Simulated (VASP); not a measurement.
MgAuO3:

```xyz
10
Lattice="2.4610 4.2626 0.0000 -2.4610 4.2626 0.0000 -2.4610 1.4209 4.5666" Properties=species:S:1:pos:R:3 pbc="T T T"
Mg    0.0000    2.8417    0.3516
Mg   -2.4610    7.1043    4.2150
Au   -2.4610    4.2626    2.1047
Au    0.0000    5.6834    2.4619
O    -0.9679    4.3790    3.3373
O    -3.3083    5.4975    3.3373
O    -0.6458    7.1739    3.3373
O    -1.4931    5.5671    1.2293
O     0.8473    4.4486    1.2293
O    -1.8152    2.7721    1.2293
```

| Item | Value |
| --- | --- |
| Program | VASP 6.6.1 |
| Task | relaxation of the atoms |
| Functional | PBE |
| Potentials or basis | VASP PAW PBE potentials, release 64 (Mg, Au, O) |
| Cutoff | 520 eV |
| k mesh | 5 × 5 × 5 |
| Occupations | fermi-dirac, width 0.1 eV |
| Spin | no spin polarisation |

At the start: pressure 77.0 GPa; volume 9.58 Å³/atom.

Task: How do energy, volume and symmetry change on relaxing?

Result: Over 12 steps the energy falls by 388.4 meV/atom at a fixed cell; space group R-3 (No. 148, to 0.1 Å) before and after.

Step by step:
| step | energy change (eV) | largest force (eV/Å) | pressure (GPa) |
| --- | --- | --- | --- |
| 1 | 0.0000 | 6.7469 | 76.97 |
| 2 | -1.8057 | 3.8455 | 49.67 |
| 3 | -3.5849 | 2.5617 | 50.81 |
| 4 | -3.6581 | 2.0743 | 45.55 |
| 5 | -3.8264 | 0.8720 | 47.04 |
| 6 | -3.8778 | 0.1850 | 46.89 |
| 7 | -3.8783 | 0.1891 | 46.89 |
| 8 | -3.8818 | 0.1027 | 46.69 |
| 9 | -3.8818 | 0.1113 | 46.66 |
| 10 | -3.8838 | 0.0437 | 46.50 |
| 11 | -3.8838 | 0.0449 | 46.49 |
| 12 | -3.8841 | 0.0117 | 46.62 |

Final structure:
```
Mg Au O
1.0
     2.46101    4.26259    0.00000
    -2.46101    4.26259    0.00000
    -2.46101    1.42086    4.56663
Mg Au O
2 2 6
Direct
  0.35405 0.29190 0.06216
  0.64595 0.70810 0.93784
  0.15490 0.69021 0.46469
  0.84510 0.30979 0.53531
  0.56367 0.18258 0.76875
  0.25375 0.79493 0.76875
  0.95132 0.48500 0.76875
  0.43633 0.81742 0.23125
  0.74625 0.20507 0.23125
  0.04868 0.51500 0.23125
```

The PBE relaxation behind this (10 atoms in its input) took 21 min of wall time on one MPI rank of Intel Xeon 8259CL. Launch command: `mpirun -np 1 vasp_std > vasp.out`. The host was shared with other jobs.
